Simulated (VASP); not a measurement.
# Al2Cu (P4/mmm) in VASP: further runs, part 2 of 2

VASP 6.6.1.

### Step 4. Single point, r2SCAN (strain -0.030 along x and y, +0.030 along z)

Input file POSCAR:

```
Al2Cu
1.0
    3.9653874331      0.0000000000      0.0000000000
    0.0000000000      3.9653874331      0.0000000000
    0.0000000000      0.0000000000      2.9368651557
Al Cu
2 1
Direct
    0.5000000000      0.0000000000      0.5000000000
    0.0000000000      0.5000000000      0.5000000000
    0.0000000000      0.0000000000      0.0000000000
```

Input file INCAR.step1:

```
SYSTEM = Al2Cu
PREC = Accurate
ENCUT = 520
ISMEAR = 0
SIGMA = 0.15
LREAL = .FALSE.
LASPH = .TRUE.
NELM = 60
NBANDS = 16
GGA = PE
ALGO = Normal
EDIFF = 1E-4
LWAVE = .TRUE.
LCHARG = .FALSE.
```

Input file INCAR.step2:

```
SYSTEM = Al2Cu
PREC = Accurate
ENCUT = 520
EDIFF = 1E-7
ISMEAR = 0
SIGMA = 0.15
LREAL = .FALSE.
LASPH = .TRUE.
NELM = 60
ALGO = Normal
ISIF = 2
LWAVE = .FALSE.
LCHARG = .FALSE.
METAGGA = R2SCAN
LMIXTAU = .TRUE.
NBANDS = 16
ISTART = 1
```

Input file KPOINTS:

```
regular mesh
0
G
  12 12 16
  0 0 0
```

Launch:

```console
cat potpaw_PBE.64/Al/POTCAR potpaw_PBE.64/Cu/POTCAR > POTCAR
cp INCAR.step1 INCAR
mpirun -np 1 vasp_std > vasp.out
cp INCAR.step2 INCAR
mpirun -np 1 vasp_std > vasp.out
```

Run time: 8.6 min. Hardware: 1 thread of Intel Xeon Platinum 8488C (Sapphire Rapids), shared host; peak memory 0.3 GiB.

The run converged. Its results:

- Free energy: -24.3617 eV
- Pressure: 3.6 GPa
- Band gap on the k mesh: zero (an odd number of electrons rules out a gap without spin polarisation)

Stress tensor (GPa, compression positive):
```
 5.69  0.00  0.00
 0.00  5.69  0.00
 0.00  0.00 -0.59
```

Levels at points of the mesh, in eV from the Fermi level:
| k point | band 7 | band 8 | band 9 | band 10 | band 11 | band 12 |
| --- | --- | --- | --- | --- | --- | --- |
| (0.00, 0.00, 0.00) | -2.31 | -2.31 | 0.81 | 1.30 | 5.53 | 7.24 |
| (0.50, 0.00, 0.00) | -4.31 | -0.79 | 2.04 | 2.42 | 2.94 | 7.11 |
| (0.50, 0.50, 0.00) | -4.36 | -4.33 | -2.51 | 9.09 | 9.19 | 9.19 |
| (0.00, 0.00, 0.50) | -3.33 | 2.73 | 2.73 | 3.05 | 3.05 | 3.20 |
| (0.50, 0.00, 0.50) | -3.32 | -2.78 | -1.90 | 4.00 | 4.50 | 4.74 |
| (0.50, 0.50, 0.50) | -2.36 | -2.36 | -1.35 | -1.02 | 0.17 | 0.17 |

Caveat: the cell differs from its parent crystal (strain -0.030 along x and y, +0.030 along z); the stress differs along the axes, from -1 to 6 GPa; the PAW data sets were made with another functional, which shifts forces and pressure a little.

### Step 5. Single point, r2SCAN (strain +0.000 along x and y, -0.030 along z)

Input file POSCAR:

```
Al2Cu
1.0
    4.0880282815      0.0000000000      0.0000000000
    0.0000000000      4.0880282815      0.0000000000
    0.0000000000      0.0000000000      2.7657856321
Al Cu
2 1
Direct
    0.5000000000      0.0000000000      0.5000000000
    0.0000000000      0.5000000000      0.5000000000
    0.0000000000      0.0000000000      0.0000000000
```

Input file INCAR.step1:

```
PREC     = Accurate       # precision mode
ENCUT    = 520            # plane-wave cutoff, eV
ISMEAR   = 0              # smearing method
SIGMA    = 0.15           # smearing width, eV
LREAL    = F              # projectors in reciprocal space
LASPH    = T              # aspherical terms in the spheres
NELM     = 60             # most SCF steps
NBANDS   = 16             # bands
GGA      = PE             # functional
ALGO     = Normal         # electronic algorithm
EDIFF    = 1E-4           # SCF threshold, eV
LWAVE    = T              # write WAVECAR
LCHARG   = F              # write CHGCAR
```

Input file INCAR.step2:

```
PREC     = Accurate       # precision mode
ENCUT    = 520            # plane-wave cutoff, eV
EDIFF    = 1E-7           # SCF threshold, eV
ISMEAR   = 0              # smearing method
SIGMA    = 0.15           # smearing width, eV
LREAL    = F              # projectors in reciprocal space
LASPH    = T              # aspherical terms in the spheres
NELM     = 60             # most SCF steps
ALGO     = Normal         # electronic algorithm
ISIF     = 2              # what is computed and relaxed
LWAVE    = F              # write WAVECAR
LCHARG   = F              # write CHGCAR
METAGGA  = R2SCAN         # meta-GGA
LMIXTAU  = T            
NBANDS   = 16             # bands
ISTART   = 1
```

Input file KPOINTS:

```
regular mesh
0
Gamma
  12 12 16
```

Launch:

```console
cat potpaw_PBE.64/Al/POTCAR potpaw_PBE.64/Cu/POTCAR > POTCAR
cp INCAR.step1 INCAR
mpirun -np 1 vasp_std > vasp.out
cp INCAR.step2 INCAR
mpirun -np 1 vasp_std > vasp.out
```

Wall time 8.1 min (1 thread of Intel Xeon Platinum 8488C (Sapphire Rapids), shared host); peak memory 0.3 GiB.

It converged, with:

```yaml
Free_energy: -24.3979 eV
Pressure: 3.4 GPa
Band_gap_on_the_k_mesh: zero (an odd number of electrons rules out a gap without spin polarisation)
```

Stress tensor (GPa, compression positive):
```
2.10 0.00 0.00
0.00 2.10 0.00
0.00 0.00 5.98
```

Levels at points of the mesh, in eV from the Fermi level:
| k point | band 5 | band 6 | band 7 | band 8 | band 9 | band 10 | band 11 | band 12 | band 13 | band 14 |
| --- | --- | --- | --- | --- | --- | --- | --- | --- | --- | --- |
| (0.00, 0.00, 0.00) | -4.35 | -4.35 | -2.91 | -2.91 | -0.12 | 0.84 | 6.41 | 6.41 | 7.15 | 7.68 |
| (0.50, 0.00, 0.00) | -4.78 | -4.37 | -4.34 | -1.54 | 1.46 | 1.71 | 1.93 | 8.72 | 9.13 | 10.01 |
| (0.50, 0.50, 0.00) | -4.80 | -4.70 | -4.36 | -4.36 | -2.70 | 8.93 | 8.93 | 10.41 | 10.76 | 10.99 |
| (0.00, 0.00, 0.50) | -5.22 | -4.47 | -3.11 | 2.47 | 2.73 | 2.73 | 2.94 | 2.94 | 3.40 | 4.90 |
| (0.50, 0.00, 0.50) | -4.56 | -4.54 | -3.42 | -2.50 | -1.56 | 4.06 | 4.13 | 4.85 | 5.86 | 6.40 |
| (0.50, 0.50, 0.50) | -4.31 | -3.72 | -2.63 | -2.63 | -0.77 | -0.68 | 0.40 | 0.40 | 2.64 | 12.75 |

Caveat: the cell differs from its parent crystal (strain +0.000 along x and y, -0.030 along z); the cell stands under pressure; the PAW data sets were made with another functional, which shifts forces and pressure a little.

### Step 6. Overview

```csv
cell,gap on the mesh (eV),pressure (GPa)
"a = 3.965, b = 3.965, c = 2.894 Å, 3 atoms",none,5.2
"a = 4.027, b = 4.027, c = 2.809 Å, 3 atoms",none,5.0
"a = 3.965, b = 3.965, c = 2.937 Å, 3 atoms",none,3.6
"a = 4.088, b = 4.088, c = 2.766 Å, 3 atoms",none,3.4
```

Alike in all rows: task single point; level r2SCAN; potentials or basis VASP PAW PBE potentials, release 64 (Al, Cu); no spin polarisation; k mesh 12 × 12 × 16; cutoff (eV) 520; smearing gaussian 0.15 eV.

Caveats: the PAW data sets were made with another functional, which shifts forces and pressure a little; the cell stands under pressure (at least some runs); the stress differs along the axes, from 2 to 7 GPa (at least some runs); the stress differs along the axes, from -1 to 6 GPa (at least some runs).

Total energies depend on the potentials used, so only differences within one code and one set of settings carry meaning.
